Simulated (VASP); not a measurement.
Set up this calculation in VASP 6.6.1, as the native input.

- Task: single point
- Functional: PBE
- Potentials or basis: VASP PAW PBE potentials, release 64 (Fe)
- Cutoff: 520 eV
- k mesh: 22 × 22 × 22
- Occupations: gaussian, width 0.05 eV
- Spin: no spin polarisation
- Dipole correction: no
- Further INCAR settings: ALGO = Fast; EDIFF = 1e-07; NBANDS = 10

The structure of Fe lies in POSCAR:

```
Fe
1.0
   -1.3603197998      1.3603197998      1.3603197998
    1.3603197998     -1.3603197998      1.3603197998
    1.3603197998      1.3603197998     -1.3603197998
Fe
1
Direct
    0.0000000000      0.0000000000      0.0000000000
```

This cell differs from its parent crystal: volume scaled by 0.960.

These files were run (other wordings do the same):

INCAR

```
  PREC = Accurate
  ENCUT = 520
  EDIFF = 1E-7
  ISMEAR = 0
  SIGMA = 0.05
  LREAL = False
  LASPH = True
  NELM = 100
  ALGO = Fast
  ISIF = 2
  LWAVE = False
  LCHARG = True
  GGA = PE
  LELF = True
  LVHAR = True
  NBANDS = 10
```

KPOINTS

```
Automatic mesh
0
Gamma
  22 22 22
```

Potentials or basis: VASP PAW PBE potentials, release 64 (Fe).

Launch:

```bash
$ cat potpaw_PBE.64/Fe/POTCAR > POTCAR
$ mpirun -np 1 vasp_std > vasp.out
```

It gave:

* Pressure: 11.4 GPa
* Band gap on the k mesh: zero (band 4 reaches 8.30 eV, above the bottom of band 5 at 6.06 eV)

Caveat: the run has no spin polarisation.

It took 30 s on 1 thread of AMD EPYC 7R13 Processor (Zen 3) (shared host), peak memory 0.11 GiB.
